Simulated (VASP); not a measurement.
BP:

```xyz
2
Lattice="0.0000 2.2690 2.2690 2.2690 0.0000 2.2690 2.2690 2.2690 0.0000" Properties=species:S:1:pos:R:3 pbc="T T T"
P     3.4011    3.3991    3.4266
B     0.0149   -0.0276   -0.0015
```

This cell differs from its parent crystal: atoms moved at random.

Base run:

* Program: VASP 6.6.1
* Functional: PBEsol
* Potentials or basis: VASP PAW PBE potentials, release 64 (P, B)
* Cutoff: 520 eV
* k mesh: 10 × 10 × 10
* Occupations: fermi-dirac, width 0.05 eV
* Spin: no spin polarisation

Its results: band gap on the k mesh 0.79 eV, indirect (least direct gap 2.80 eV); pressure -1.7 GPa; largest force 0.675 eV/Å.

Q: The run is repeated on the same cell with these changes: functional from PBEsol to PBE. What comes out?

A: Band gap on the k mesh 0.89 eV, indirect (least direct gap 2.84 eV); pressure 1.0 GPa; largest force 0.680 eV/Å.

PBE binds less tightly than PBEsol, so the same cell stands under more pressure.

Caveats: the PAW data sets were made with another functional, which shifts forces and pressure a little (some runs).

A k mesh can miss the band edges.

Wall times with 2 atoms in the input: PBEsol single point, 66 s on one MPI rank of AMD EPYC 7R13 (Zen 3); PBE single point, 86 s on one MPI rank of Intel Xeon Platinum 8488C (Sapphire Rapids). Launch command: `mpirun -np 1 vasp_std > vasp.out`. Each time covers all that its run computed. The hosts were shared with other jobs.
